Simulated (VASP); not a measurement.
# SiO2 (P1) in VASP: single point with PBE

Aim: the single point of SiO2 with PBE.

All numbers are computed with VASP 6.6.1; they aren't measurements. Logs are shortened: lines on timing, memory, paths and dates and some standing lists are left out, and cuts for length are marked.

**1. The cell of the first run**

The typed cell holds 12 atoms: a = 4.768 Å, b = 6.081 Å, c = 6.081 Å, α = 91.26°, β = 90.00°, γ = 90.03°.

**2. Single point, PBE**

Input file INCAR:

```
  PREC = Accurate
  ENCUT = 520
  EDIFF = 1E-7
  ISMEAR = 0
  SIGMA = 0.1
  LREAL = F
  LASPH = T
  NELM = 60
  ALGO = Normal
  ISIF = 2
  LWAVE = F
  LCHARG = F
  GGA = PE
  NBANDS = 44
```

Input file KPOINTS:

```
Automatic mesh
0
Gamma
  4 2 2
```

Input file POSCAR:

```
SiO2
1.0
   -0.0011418256      0.0002097286      4.7679277205
    6.0805541744     -0.0670562095     -0.0016949205
   -0.0666952019      6.0803338565     -0.0004965615
Si O
4 8
Direct
    0.7476450556      0.3467864653      0.0078034653
    0.2478773472      0.6532998406     -0.0076297119
    0.0022090101      0.0077750896      0.3465394318
    0.5022630115     -0.0077857905      0.6532344358
    0.4953211041      0.5046928345      0.0995459160
   -0.0046351318      0.4953743686      0.9006407192
    0.8747507270      0.2126530272      0.2126643807
    0.6249405513      0.1797845348      0.8202255782
    0.1247850625      0.8201870840      0.1796988219
    0.3751424292      0.7873386820      0.7874312023
    0.7548282472      0.9006680571      0.4954212637
    0.2548725863      0.0992258071      0.5044244971
```

Potentials or basis: VASP PAW PBE potentials, release 64 (Si, O).

Started as:

```console
$ cat potpaw_PBE.64/Si/POTCAR potpaw_PBE.64/O/POTCAR > POTCAR
$ mpirun -np 1 vasp_std > vasp.out
```

OUTCAR:

```text
PREC = Accurate
   ENCUT = 520
   EDIFF = 1E-7
   ISMEAR = 0
   LREAL = F
   LASPH = T
   NELM = 60
   ISIF = 2
   GGA = PE

 ion  position               nearest neighbor table
   1  0.748  0.347  0.008-   8 1.62   7 1.62   5 1.63   6 1.63   2 3.03   2 3.03
   2  0.248  0.653  0.992-   9 1.62  10 1.62   6 1.63   5 1.63   1 3.03   1 3.03
   3  0.002  0.008  0.347-   9 1.62   7 1.62  12 1.63  11 1.63   4 3.03   4 3.03
   4  0.502  0.992  0.653-   8 1.62  10 1.62  11 1.63  12 1.63   3 3.03   3 3.03
   5  0.495  0.505  0.100-   1 1.63   2 1.63
   6  0.995  0.495  0.901-   2 1.63   1 1.63
   7  0.875  0.213  0.213-   1 1.62   3 1.62
   8  0.625  0.180  0.820-   4 1.62   1 1.62
   9  0.125  0.820  0.180-   2 1.62   3 1.62
  10  0.375  0.787  0.787-   4 1.62   2 1.62
  11  0.755  0.901  0.495-   4 1.63   3 1.63
  12  0.255  0.099  0.504-   3 1.63   4 1.63

  LATTYP: Found a triclinic cell.
 ALAT       =     7.7253283466
 B/A-ratio  =     0.6171812573
 C/A-ratio  =     0.7871121308
 COS(alpha) =     0.0000350505
 COS(beta)  =     0.0173342485
 COS(gamma) =     0.6167729841

  Lattice vectors:

 A1 = (   6.0794123488,  -0.0668464809,   4.7662328000)
 A2 = (  -0.0011418256,   0.0002097286,   4.7679277205)
 A3 = (   0.0666952019,  -6.0803338565,   0.0004965615)

Analysis of symmetry for initial positions (statically):
=====================================================================
 Subroutine PRICEL returns:
 Original cell was already a primitive cell.

 Routine SETGRP: Setting up the symmetry group for a
 triclinic supercell.

 Subroutine GETGRP returns: Found  1 space group operations
 (whereof  1 operations were pure point group operations)
 out of a pool of  2 trial point group operations.

The static configuration has the point symmetry C_1 .

Analysis of symmetry for dynamics (positions and initial velocities):
=====================================================================
 Subroutine PRICEL returns:
 Original cell was already a primitive cell.

 Routine SETGRP: Setting up the symmetry group for a
 triclinic supercell.

 Subroutine GETGRP returns: Found  1 space group operations
 (whereof  1 operations were pure point group operations)
 out of a pool of  2 trial point group operations.

The dynamic configuration has the point symmetry C_1 .

[... 113 lines left out ...]
   POTIM  = 0.5000    time-step for ionic-motion
   TEBEG  =    0.0;   TEEND  =   0.0 temperature during run
   PSTRESS=    0.0 pullay stress
   NELECT =      64.0000    total number of electrons
   NUPDOWN=      -1.0000    fix difference up-down
   EMIN   =  10.00;   EMAX   =-10.00  energy-range for DOS
   EFERMI =   0.00;   METHOD = LEGACY
   ISMEAR =     0;   SIGMA  =   0.10  broadening in eV -4-tet -1-fermi 0-gaus
   EFERMI_NEDOS =   21; number of points for ismear=-14 and -15
   IALGO  =     38    algorithm
   IMIX   =      4    mixing-type and parameters
     AMIX     =   0.40;   BMIX     =  1.00
     AMIX_MAG =   1.60;   BMIX_MAG =  1.00
  volume/ion in A,a.u.               =      14.69        99.12
  Fermi-wavevector in a.u.,A,eV,Ry     =   1.167936  2.207078 18.559350  1.364074
  Thomas-Fermi vector in A             =   2.304429
   LORBIT       =      0    0 simple, 1 ext, 2 COOP (PROOUT), +10 PAW based schemes
   GGA     = PE    functional components
   LHFCALC =     F    Hartree Fock is set to
   AEXX    =    0.0000 exact exchange contribution
   IVDW    =     0    specifies the selected vdW correction
   LEPSILON=     F    determine dielectric tensor
   LRPA    =     F    only Hartree local field effects (RPA)
 non-spin polarized calculation
 Gauss-broadening in eV      SIGMA  =   0.10
  energy-cutoff  :      520.00
  volume of cell :      176.26
 maximum number of plane-waves:      4773
 NGX is ok and might be reduce to    36
   NGX = 17   NGY = 23   NGZ = 23

 number of electron      63.9999975 magnetization

 Free energy of the ion-electron system (eV)
  ---------------------------------------------------
  ext. energy  EPLUGINS =         0.00000000
  ---------------------------------------------------
  free energy    TOTEN  =       -94.75719453 eV

  energy without entropy =      -94.75719453  energy(sigma->0) =      -94.75719453

 E-fermi :   0.4655     XC(G=0):  -8.3210

 val. band max:       -0.0401410441   @ k =   0.0000   0.0000   0.0000
 cond. band min:       5.4899654343   @ k =   0.0000   0.0000   0.0000
 fundamental gap:      5.5301064784
 Fermi energy:         0.4654866841

 k-point     1 :       0.0000    0.0000    0.0000
  band No.  band energies     occupation
      1     -19.3877      2.00000
      2     -18.4615      2.00000
      3     -18.0155      2.00000
      4     -18.0080      2.00000
      5     -17.4054      2.00000
      6     -17.3460      2.00000
[... 553 lines left out ...]
     43      10.6148      0.00000
     44      10.6162      0.00000

------------------------ aborting loop because EDIFF is reached ----------------------------------------

  FORCE on cell =-STRESS in cart. coord.  units (eV):
  Direction    XX          YY          ZZ          XY          YZ          ZX
  --------------------------------------------------------------------------------------
  -------------------------------------------------------------------------------------
  Total        0.1270061      0.1218017      0.2177968      0.0334186      0.0006559      0.0201862
  in kB        1.1544829      1.1071745      1.9797683      0.3037743      0.0059622      0.1834919
  external PRESSURE =       1.4138086 kB  Pullay stress =       0.0000000 kB

 VOLUME and BASIS-vectors are now :
 -----------------------------------------------------------------------------
  energy-cutoff  :      520.00
  volume of cell :      176.26
      direct lattice vectors                 reciprocal lattice vectors
    -0.001141826  0.000209729  4.767927721     0.000058658  0.000017772  0.209734736
     6.080554174 -0.067056210 -0.001694921     0.164478602  0.001804170  0.000039310
    -0.066695202  6.080333857 -0.000496562     0.001813930  0.164484550 -0.000006801

 POSITION                                       TOTAL-FORCE (eV/Angst)
 -----------------------------------------------------------------------------------
      2.10728      0.02435      3.56413        -0.009139     -0.015609     -0.002753
      3.90596      5.99019      1.18026         0.004987     -0.009349     -0.014730
      0.02416      2.10655      0.01035        -0.004992      0.009190      0.006610
      5.98907      3.90545      2.39275         0.006849      0.003942      0.013709
      3.06161      0.57153      2.36075         0.011135     -0.002870     -0.001212
      2.95095      5.44319      4.74454        -0.017875      0.004824     -0.008522
      1.27787      1.27899      4.17028        -0.007521     -0.002316      0.006320
      1.03777      4.97532      2.97896        -0.000288      0.014044     -0.001043
      4.97506      1.03766      0.59349         0.012465     -0.009034      0.002057
      4.73451      4.73513      1.78693         0.002150      0.006016     -0.001014
      5.44266      2.95209      3.59719        -0.000916     -0.011254     -0.002639
      0.56941      3.06047      1.21480         0.003147      0.012413      0.003217
 -----------------------------------------------------------------------------------
    total drift:                               -0.000017      0.000047     -0.000049

  FREE ENERGIE OF THE ION-ELECTRON SYSTEM (eV)
  ---------------------------------------------------
  free  energy   TOTEN  =       -94.7571945346 eV

  energy  without entropy=      -94.7571945346  energy(sigma->0) =      -94.75719453
```

stdout:

```text
POSCAR found type information on POSCAR SiO
 POSCAR found :  2 types and      12 ions
 scaLAPACK will be used
 LDA part: xc-table for (Slater+PW92), standard interpolation
 POSCAR, INCAR and KPOINTS ok, starting setup
 FFT: planning ... GRIDC
 FFT: planning ... GRID_SOFT
 FFT: planning ... GRID
 WAVECAR not read
 entering main loop
```

Wall time 48 s (1 thread of Intel Xeon 6975P-C (Granite Rapids), shared host); peak memory 0.29 GiB.

Results:

| Item | Value |
| --- | --- |
| Free energy | -94.7572 eV |
| Pressure | 0.1 GPa |
| Largest force | 0.020 eV/Å |
| Band gap on the k mesh | 5.53 eV |

Forces on the atoms (eV/Å):
```
Si  -0.009 -0.016 -0.003
Si   0.005 -0.009 -0.015
Si  -0.005  0.009  0.007
Si   0.007  0.004  0.014
O    0.011 -0.003 -0.001
O   -0.018  0.005 -0.009
O   -0.008 -0.002  0.006
O    0.000  0.014 -0.001
O    0.012 -0.009  0.002
O    0.002  0.006 -0.001
O   -0.001 -0.011 -0.003
O    0.003  0.012  0.003
```

Caveat: the k points lie up to 0.52 Å⁻¹ apart.
